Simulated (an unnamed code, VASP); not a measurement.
## Two plane-wave programs on WS2

File INCAR:

```
PREC     = Accurate       # precision mode
ENCUT    = 520            # plane-wave cutoff, eV
EDIFF    = 1E-6           # SCF threshold, eV
ISMEAR   = 0              # smearing method
SIGMA    = 0.05           # smearing width, eV
LREAL    = F              # projectors in reciprocal space
LASPH    = T              # aspherical terms in the spheres
NELM     = 80             # most SCF steps
ALGO     = Normal         # electronic algorithm
ISIF     = 2              # what is computed and relaxed
LWAVE    = F              # write WAVECAR
LCHARG   = T              # write CHGCAR
GGA      = PS             # functional
LELF     = T              # ELF
LVHAR    = T            
NBANDS   = 20             # bands
```

Contents of KPOINTS:

```
regular mesh
0
Gamma
  12 12 2
```

The input POSCAR:

```
WS2
1.0
    3.1457762207      0.0000000000      0.0000000000
   -1.5728881103      2.7243221217      0.0000000000
    0.0000000000      0.0000000000     16.9534210371
W S
1 2
Direct
    0.3783627812      0.7307788598      0.0052186135
    0.6441519427      0.3012772368      0.9049668419
    0.6441519427      0.3012772368      0.0898145447
```

Input for the unnamed code:

```yaml
crystal:
  lattice:
    - [3.1457762207, 0.0, 0.0]
    - [-1.5728881103, 2.7243221217, 0.0]
    - [0.0, 0.0, 16.9534210371]
  atoms:
    - { symbol: W, position: [0.3783627812, 0.7307788598, 0.0052186135] }
    - { symbol: S, position: [0.6441519427, 0.3012772368, 0.9049668419] }
    - { symbol: S, position: [0.6441519427, 0.3012772368, 0.0898145447] }
basis:
  ecutwfc: 420
kpoints:
  mp_grid: { grid: [12, 12, 2] }
hamiltonian:
  xc: pbesol
scf:
  occupations: { method: gaussian, width: 0.05 }
output:
  forces: true
  stress: true
  eigenvalues: true
```

Change from the starting cell: all W atoms moved 0.3 Å in one direction.

Alike in both runs: task single point; functional PBEsol; k mesh 12 × 12 × 2; occupations gaussian, width 0.05 eV; no spin polarisation.

|  | VASP | unnamed code |
| --- | --- | --- |
| version | VASP 6.6.1 | unnamed code |
| potentials or method | VASP PAW PBE potentials, release 64 (W_sv, S) | scalar-relativistic, plane waves, PAW |
| plane-wave cutoff (eV) | 520 | 420 |
| valence electrons in the cell | 26 | 26 |

VASP gave:

* gap on the k mesh at the Fermi level (eV): 1.26
* least direct gap on the mesh (eV): 1.48
* rms of the force components (eV/Å): 3.362

**Question.** Estimate the unnamed code's values.

**Answer.** gap on the k mesh at the Fermi level (eV): 1.26; least direct gap on the mesh (eV): 1.47; rms of the force components (eV/Å): 3.358.

VASP's potentials were made for PBE, not for PBEsol. Atom by atom the forces differ by 0.011 eV/Å (rms over components). With one functional, cell and mesh, what is left measures potentials, basis and numerics.

Spin-orbit coupling is off throughout.

How long it took:

|  | unnamed code | VASP |
| --- | --- | --- |
| wall time | 11 s | not given |
| run on | 2 threads | 1 core |
| processor | Intel Xeon Platinum 8488C (Sapphire Rapids) | Intel Xeon 6975P-C (Granite Rapids) |
| launch command | `dft run input.yaml --threads 2 --pin off --max-ram 5120MiB --backend cpu --events-out ev --progress --plain --runs-dir out` | `mpirun -np 1 vasp_std > vasp.out` |

Each run was timed once on a host shared with other jobs, which can slow it. A run may also have computed things that aren't shown. The unnamed code was a development build. These times show the scale of the cost.
